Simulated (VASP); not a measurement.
Here is a VASP 6.6.1 calculation.

INCAR

```
  PREC = Accurate
  ENCUT = 600
  EDIFF = 1E-7
  ISMEAR = 0
  SIGMA = 0.2
  LREAL = F
  LASPH = T
  NELM = 200
  ALGO = Normal
  ISIF = 4
  LWAVE = F
  LCHARG = F
  ISPIN = 2
  MAGMOM = 2.78 0.75
  LORBIT = 11
  LMAXMIX = 4
  GGA = PS
  IBRION = 2
  NSW = 80
  EDIFFG = -0.001
  GGA_COMPAT = F
  NELMIN = 4
```

Contents of KPOINTS:

```
Automatic mesh
0
Gamma
  16 16 12
```

The input POSCAR:

```
FeNi
1.0
    2.4514029893      0.0000000000      0.0000000000
    0.0000000000      2.4514029893      0.0000000000
    0.0000000000      0.0000000000      3.5097153201
Fe Ni
1 1
Direct
    0.0000000000      0.0000000000      0.0000000000
    0.5000000000      0.5000000000      0.5000000000
```

Potentials or basis: VASP PAW PBE potentials, release 64 (Fe, Ni).

Run with:

```console
$ cat potpaw_PBE.64/Fe/POTCAR potpaw_PBE.64/Ni/POTCAR > POTCAR
$ mpirun -np 1 vasp_std > vasp.out
```

(1) Predict the net moment.

(2) Predict the site moments.

## Answers

(1) 3.10 μB per cell.

(2) Fe +2.48; Ni +0.61 μB.

Cost: the PBEsol cell relaxation behind this (2 atoms in its input) took 7.1 min of wall time on one MPI rank of Intel Xeon Platinum 8488C (Sapphire Rapids). The host was shared with other jobs.
